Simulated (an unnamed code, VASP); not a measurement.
**ZnBrF in VASP and in the unnamed code**

INCAR

```
SYSTEM = ZnBrF
PREC = Accurate
ENCUT = 520
EDIFF = 1E-6
ISMEAR = 0
SIGMA = 0.1
LREAL = .FALSE.
LASPH = .TRUE.
NELM = 100
ALGO = Normal
ISIF = 2
LWAVE = .FALSE.
LCHARG = .TRUE.
GGA = PS
LELF = .TRUE.
LVHAR = .TRUE.
NBANDS = 20
```

The input KPOINTS:

```
regular mesh
0
G
  6 6 6
  0 0 0
```

The input POSCAR:

```
ZnBrF
1.0
    1.6296188042      0.9408608553      5.1909426020
   -1.6296188042      0.9408608553      5.1909426020
    0.0000000000     -1.8817217105      5.1909426020
Zn Br F
1 1 1
Direct
    0.0000000000      0.0000000000      0.0000000000
    0.7500000000      0.7500000000      0.7500000000
    0.2500000000      0.2500000000      0.2500000000
```

Input for the unnamed code:

```yaml
crystal:
  lattice:
    - [1.6296188042, 0.9408608553, 5.190942602]
    - [-1.6296188042, 0.9408608553, 5.190942602]
    - [0.0, -1.8817217105, 5.190942602]
  atoms:
    - { symbol: Zn, position: [0.0, 0.0, 0.0] }
    - { symbol: Br, position: [0.75, 0.75, 0.75] }
    - { symbol: F, position: [0.25, 0.25, 0.25] }
basis:
  ecutwfc: 420
kpoints:
  mp_grid: { grid: [6, 6, 6] }
hamiltonian:
  xc: pbesol
scf:
  occupations: { method: gaussian, width: 0.1 }
output:
  forces: true
  stress: true
  eigenvalues: true
```

Alike in both runs: task single point; functional PBEsol; k mesh 6 × 6 × 6; occupations gaussian, width 0.1 eV; no spin polarisation.

|  | VASP | unnamed code |
| --- | --- | --- |
| version | VASP 6.6.1 | unnamed code |
| potentials or method | VASP PAW PBE potentials, release 64 (Zn, Br, F), cutoff 520 eV | scalar-relativistic, plane waves, PAW |
| valence electrons in the cell | 26 | 26 |

|  | VASP | unnamed code | unnamed code less VASP |
| --- | --- | --- | --- |
| gap on the k mesh at the Fermi level (eV) | 2.69 | 2.70 | +0.017 |
| least direct gap on the mesh (eV) | 2.71 | 2.72 | +0.018 |
| pressure (GPa) | 14.3 | 14.0 | -0.35 |
| traceless stress, the component that is largest in VASP (GPa) | -7.96 | -7.87 | +0.093 |
| rms of the force components (eV/Å) | 1.475 | 1.458 | -0.0171 |

VASP's potentials were made for PBE, not for PBEsol. Atom by atom the forces differ by 0.027 eV/Å (rms over components).
